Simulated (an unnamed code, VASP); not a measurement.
## BAs in VASP and in the unnamed code

INCAR

```
SYSTEM = BAs
  PREC = Accurate
  ENCUT = 420
  EDIFF = 1E-8
  ISMEAR = -1
  SIGMA = 0.03
  LREAL = .FALSE.
  LASPH = .TRUE.
  NELM = 120
  ALGO = Normal
  ISIF = 2
  LWAVE = .FALSE.
  LCHARG = .FALSE.
  GGA = CA
  LEFG = .TRUE.
  NBANDS = 11
  GGA_COMPAT = .FALSE.
```

Contents of KPOINTS:

```
Automatic mesh
0
G
  15 15 15
  0 0 0
```

POSCAR

```
BAs
1.0
    0.0716550000      2.4243275000      2.4243275000
    2.4243275000      0.0716550000      2.4243275000
    2.4243275000      2.4243275000      0.0716550000
B As
1 1
Direct
    0.0000000000      0.0000000000      0.0000000000
    0.7500000000      0.7500000000      0.7500000000
```

Input for the unnamed code:

```yaml
crystal:
  lattice:
    - [0.071655, 2.4243275, 2.4243275]
    - [2.4243275, 0.071655, 2.4243275]
    - [2.4243275, 2.4243275, 0.071655]
  atoms:
    - { symbol: B, position: [0.0, 0.0, 0.0] }
    - { symbol: As, position: [0.75, 0.75, 0.75] }
kpoints:
  mp_grid: { grid: [15, 15, 15] }
scf:
  occupations: { method: fermi_dirac, width: 0.03 }
hamiltonian:
  xc: lda
  pseudopotentials: { kind: paw }
output:
  forces: true
  stress: true
  eigenvalues: true
  efg: { contact_densities: true }
```

Change from the starting cell: equal xy, yz and zx shear strains of +3 %, PAW files.

Alike in both runs: task electric field gradients; functional LDA; k mesh 15 × 15 × 15; occupations fermi-dirac, width 0.03 eV; no spin polarisation.

|  | VASP | unnamed code |
| --- | --- | --- |
| version | VASP 6.6.1 | unnamed code |
| potentials or method | VASP PAW LDA potentials, release 64 (B, As) | PAW with the unnamed code's default frozen-core files, scalar-relativistic |
| plane-wave cutoff (eV) | 420 | 420 |
| valence electrons in the cell | 8 | 18 |

|  | VASP | unnamed code | unnamed code less VASP |
| --- | --- | --- | --- |
| rms of the force components (eV/Å) | 0.160 | 0.150 | -0.0099 |
| size of Vzz on the site where it differs most (V/Å²) | 36.0 | 34.8 | -1.20 |

LDA's correlation is that of Perdew and Zunger in VASP and of Perdew and Wang (1992) in the unnamed code. Atom by atom the forces differ by 0.010 eV/Å (rms over components). VASP's potentials hold 8 valence electrons a cell and the unnamed code's 18, so a difference there can come from the potentials and not from the codes.

Run times:

|  | VASP | unnamed code |
| --- | --- | --- |
| wall time | not given | 9.3 s |
| run on | 1 core | 1 thread |
| processor | Intel Xeon Platinum 8375C (Ice Lake) | Arm Neoverse V2 |
| launch command | `mpirun -np 1 vasp_std > vasp.out` | `dft run input.yaml --threads 1 --pin off --max-ram 3072MiB --backend cpu --events-out ev --progress --plain --runs-dir out` |

Each run was timed once on a host shared with other jobs, which can slow it. A run may also have computed things that aren't shown. The unnamed code was a development build. These times show the scale of the cost.
